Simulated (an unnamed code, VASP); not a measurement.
Pd: VASP beside the unnamed code

POSCAR

```
Pd
1.0
    0.0000000000      1.9567730078      1.9567730078
    1.9567730078      0.0000000000      1.9567730078
    1.9567730078      1.9567730078      0.0000000000
Pd
1
Direct
    0.0000000000      0.0000000000      0.0000000000
```

File INCAR.step1:

```
SYSTEM = Pd
ALGO = Normal
EDIFF = 1E-5
ENCUT = 550
GGA = PE
GGA_COMPAT = .FALSE.
ISMEAR = -1
ISPIN = 2
LASPH = .TRUE.
LCHARG = .FALSE.
LMAXMIX = 4
LREAL = .FALSE.
LWAVE = .TRUE.
MAGMOM = 0.436
NBANDS = 15
NELM = 200
PREC = Accurate
SIGMA = 0.05
```

File INCAR.step2:

```
SYSTEM = Pd
ALGO = Normal
EDIFF = 1E-6
ENCUT = 550
GGA_COMPAT = .FALSE.
ISIF = 2
ISMEAR = -1
ISPIN = 2
ISTART = 1
LASPH = .TRUE.
LCHARG = .FALSE.
LMAXMIX = 4
LMIXTAU = .TRUE.
LORBIT = 11
LREAL = .FALSE.
LWAVE = .FALSE.
MAGMOM = 0.436
METAGGA = R2SCAN
NBANDS = 15
NELM = 200
PREC = Accurate
SIGMA = 0.05
```

The input KPOINTS:

```
k-points
0
G
  23 23 23
  0 0 0
```

Input for the unnamed code:

```yaml
crystal:
  lattice:
    - [0.0, 1.9567730078, 1.9567730078]
    - [1.9567730078, 0.0, 1.9567730078]
    - [1.9567730078, 1.9567730078, 0.0]
  atoms:
    - { symbol: Pd, position: [0.0, 0.0, 0.0], spin: 0.436 }
hamiltonian:
  xc: r2scan
  pseudopotentials:
    kind: paw
    paw:
      Pd: "pseudopotentials/Pd.paw"
basis:
  ecutwfc: 500
  fft_grid_basis: typed
kpoints:
  mp_grid: { grid: [23, 23, 23], shift: [0, 0, 0] }
magnetization:
  spin_polarized: true
scf:
  occupations: { method: fermi_dirac, width: 0.05 }
output:
  stress: true
```

Alike in both runs: task single point; functional r2SCAN; k mesh 23 × 23 × 23; occupations fermi-dirac, width 0.05 eV; collinear spin.

|  | VASP | unnamed code |
| --- | --- | --- |
| version | VASP 6.6.1 | unnamed code |
| potentials or method | VASP PAW PBE potentials, release 64 (Pd) | plane waves (500 eV) with PAW, scalar-relativistic |
| plane-wave cutoff (eV) | 550 | 500 |
| valence electrons in the cell | 10 | 18 |

VASP gave:

| Quantity | Value |
| --- | --- |
| pressure (GPa) | 0.5 |
| net moment per atom (μB) | 0.41 |
| size of the moment on the site where the two differ most (μB) | 0.42 |

Task: Which values does the unnamed code return?

Result: Pressure (GPa): -0.2; net moment per atom (μB): 0.41; size of the moment on the site where the two differ most (μB): 0.44.

VASP's potentials were made for PBE, not for r2SCAN. Site moments also hang on the region over which each program counts them. VASP's potentials hold 10 valence electrons a cell and the unnamed code's 18, so a difference there can come from the potentials and not from the codes. The unnamed code's warnings: stability check not made.
